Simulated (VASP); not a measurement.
Here is a VASP 6.6.1 calculation.

File INCAR:

```
SYSTEM = GaSe
  ALGO = Normal
  DIPOL = 0.5 0.5 0.510
  EDIFF = 1E-6
  ENCUT = 400
  GGA = PS
  GGA_COMPAT = .FALSE.
  IDIPOL = 3
  ISIF = 2
  ISMEAR = 0
  LASPH = .TRUE.
  LCHARG = .TRUE.
  LDIPOL = .TRUE.
  LELF = .TRUE.
  LREAL = .FALSE.
  LVACPOTAV = .TRUE.
  LVHAR = .TRUE.
  LWAVE = .FALSE.
  NBANDS = 90
  NELM = 120
  NELMDL = -8
  PREC = Accurate
  SIGMA = 0.05
```

Contents of KPOINTS:

```
k-points
0
G
  7 3 1
  0 0 0
```

The input POSCAR:

```
GaSe
1.0
    3.7469052481      0.0000000000      0.0000000000
    0.0000000000      8.4500587540      0.0000000000
    0.0000000000      0.0000000000     26.3244041685
Se Ga
8 8
Direct
    0.5000000000      0.2408680000      0.2849067334
    0.0000000000      0.5961834158      0.3576176157
    0.0000000000      0.1425583911      0.4040652837
    0.5000000000      0.4978738068      0.4767761660
    0.5000000000      0.0442487821      0.5232238340
    0.0000000000      0.3995641979      0.5959347163
    0.0000000000      0.9459391732      0.6423823843
    0.5000000000      0.3012545889      0.7150932666
    0.5000000000      0.7630528955      0.3292979881
    0.5000000000      0.0412960431      0.3529516068
    0.0000000000      0.6647432865      0.4484565384
    0.0000000000      0.9429864342      0.4721101571
    0.5000000000      0.5664336776      0.5676150887
    0.5000000000      0.8446768252      0.5912687075
    0.0000000000      0.4681240686      0.6867736390
    0.0000000000      0.7463672163      0.7104272578
```

Potentials or basis: VASP PAW PBE potentials, release 64 (Se, Ga_d).

Launch:

```sh
$ cat potpaw_PBE.64/Se/POTCAR potpaw_PBE.64/Ga_d/POTCAR > POTCAR
$ mpirun -np 1 vasp_std > vasp.out
```

Problem. Estimate the largest force.

Solution. 2.188 eV/Å.

Problem. Predict the band gap on the k mesh.

Solution. Zero (bands 76 and 77 overlap by 0.13 eV).

Forces in eV/Å, atoms in the order of the input:
```
Se   0.000 -0.645  0.610
Se   0.000 -0.393 -0.724
Se   0.000 -0.593  0.083
Se   0.000 -0.041 -0.264
Se   0.000  0.003  0.070
Se   0.000  0.466 -0.166
Se   0.000  0.149  0.137
Se   0.000  1.117 -0.262
Ga   0.000 -0.217  0.934
Ga   0.000  1.626 -1.204
Ga   0.000  0.159  0.323
Ga   0.000  0.147  0.002
Ga   0.000 -0.142  0.069
Ga   0.000 -0.030 -0.019
Ga   0.000 -2.114  0.563
Ga   0.000  0.510 -0.152
```

Caveat: the PAW data sets were made with another functional, which shifts forces and pressure a little.

Run time: the PBEsol single point behind this (16 atoms in its input) took 30 min of wall time on one MPI rank of virtual AMD Turin. The host was shared with other jobs, which can slow a run.
